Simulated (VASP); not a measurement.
Runs of VASP 6.6.1 on ZrS. The structure is that of space group Fm-3m (No. 225), or close to it. The cells are those of the table. 

```tsv
fixed moment (μB)	cell	pressure (GPa)	moment (μB)
0.8	a = 3.459 Å, angles 60.0°, 2 atoms	(b)	0.80
0.2	a = 3.630 Å, angles 60.0°, 2 atoms	0.3	0.20
1.0	a = 3.459 Å, angles 60.0°, 2 atoms	34.8	1.00
0.4	a = 3.459 Å, angles 60.0°, 2 atoms	31.9	0.40
0.5	a = 3.459 Å, angles 60.0°, 2 atoms	32.2	0.50
0.3	a = 3.518 Å, angles 60.0°, 2 atoms	18.6	0.30
0.2	a = 3.459 Å, angles 60.0°, 2 atoms	(a)	0.20
0.3	a = 3.398 Å, angles 60.0°, 2 atoms	48.3	0.30
0.8	a = 3.518 Å, angles 60.0°, 2 atoms	20.3	0.80
0.8	a = 3.630 Å, angles 60.0°, 2 atoms	1.9	0.80
0.5	a = 3.518 Å, angles 60.0°, 2 atoms	19.2	0.50
0.6	a = 3.459 Å, angles 60.0°, 2 atoms	(c)	0.60
```

Alike in all rows: task single point; level LDA; potentials or basis VASP PAW LDA potentials, release 64 (Zr_sv, S); spin collinear; k mesh 16 × 16 × 16; cutoff (eV) 520; smearing gaussian 0.15 eV.

Problem. Estimate the missing entries.

Solution. (a) 31.4; (b) 33.5; (c) 32.5.

Caveats: the total moment is fixed, so each spin has its own Fermi level and the state may be an excited one; the cell stands under pressure (at least some runs).

Cost: 12 timed runs behind this (LDA single point; inputs of 2 atoms) needed 71 s to 3.5 min of wall time each (median 97 s), on one MPI rank of various AMD EPYC and Intel Xeon processors. Launch command: `mpirun -np 1 vasp_std > vasp.out`. The hosts were shared with other jobs, which can slow a run.
